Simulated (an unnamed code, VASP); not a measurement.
**One calculation of SnO2, two programs**

```
Sn O
1.0
     1.62589    0.93871    3.97181
    -1.62589    0.93871    3.97181
     0.00000   -1.87742    3.97181
Sn O
1 2
Direct
  0.50000 0.50000 0.50000
  0.24519 0.24519 0.24519
  0.75481 0.75481 0.75481
```

Alike in both runs: task single point; functional LDA; k mesh 12 × 12 × 12; occupations gaussian, width 0.05 eV; no spin polarisation.

|  | VASP | unnamed code |
| --- | --- | --- |
| version | VASP 6.6.1 | unnamed code |
| potentials or method | VASP PAW LDA potentials, release 64 (Sn_d, O) | scalar-relativistic, plane waves, PAW |
| plane-wave cutoff (eV) | 520 | 420 |
| valence electrons in the cell | 26 | 26 |

|  | VASP | unnamed code | unnamed code less VASP |
| --- | --- | --- | --- |
| gap on the k mesh at the Fermi level (eV) | 1.27 | 1.26 | -0.010 |
| least direct gap on the mesh (eV) | 1.27 | 1.26 | -0.010 |
| pressure (GPa) | -1.8 | -2.8 | -0.93 |
| traceless stress, the component that is largest in VASP (GPa) | 1.87 | 2.56 | +0.688 |
| rms of the force components (eV/Å) | 0.045 | 0.017 | -0.0275 |

LDA's correlation is that of Perdew and Zunger in VASP and of Perdew and Wang (1992) in the unnamed code. Atom by atom the forces differ by 0.028 eV/Å (rms over components).

How long it took:

|  | VASP | unnamed code |
| --- | --- | --- |
| wall time | not given | 5.4 s |
| run on | 1 core | 1 thread |
| processor | Intel Xeon Platinum 8488C (Sapphire Rapids) | Arm Neoverse V2 |
| launch command | `mpirun -np 1 vasp_std > vasp.out` | `dft run input.yaml --threads 1 --pin off --max-ram 2560MiB --backend cpu --events-out ev --progress --plain --runs-dir out` |

Each time is that of a single run on a host shared with other jobs, which can slow it. A run may also have computed things that aren't shown. The unnamed code was a development build.
